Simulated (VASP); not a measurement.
TiSi, 2 atoms in the cell. Symmetry: C2/m, No. 12, monoclinic system. The conventional cell has a = 3.637 Å, b = 4.235 Å, c = 3.809 Å, α = 90.00°, β = 95.72°, γ = 90.00°. Within 3.3 Å of Ti (site symmetry 2/m) lie 8 Si at 2.50 to 2.85 Å and 4 Ti at 2.79 Å. Si (site symmetry 2/m) has 8 Ti at 2.50 to 2.85 Å and 4 Si at 2.79 Å within 3.3 Å.  This cell differs from its parent crystal: strain -0.1000 x Voigt [0, 0, 0, 0, 1, 0].

```yaml
Program: VASP 6.6.1
Task: single point
Functional: LDA
Potentials_or_basis: VASP PAW LDA potentials, release 64 (Ti_sv, Si)
Cutoff: 520 eV
k_mesh: 18 × 18 × 12
Occupations: gaussian, width 0.15 eV
Spin: no spin polarisation
Dipole_correction: no
Further_INCAR_settings: ALGO = Normal; EDIFF = 1e-06; NBANDS = 15
```

Potentials or basis: VASP PAW LDA potentials, release 64 (Ti_sv, Si).

The run is started by

```bash
$ cat potpaw_LDA.64/Ti_sv/POTCAR potpaw_LDA.64/Si/POTCAR > POTCAR
$ mpirun -np 1 vasp_std > vasp.out
```

Hardware: 1 thread of Intel(R) Xeon(R) Platinum 8488C (Sapphire Rapids) (shared host).

How long does it take, and how much memory?

It took 2.9 min on 1 thread of Intel(R) Xeon(R) Platinum 8488C (Sapphire Rapids), on a shared host, peak memory 0.51 GiB. Counts: scf iterations 13, k points 1037.
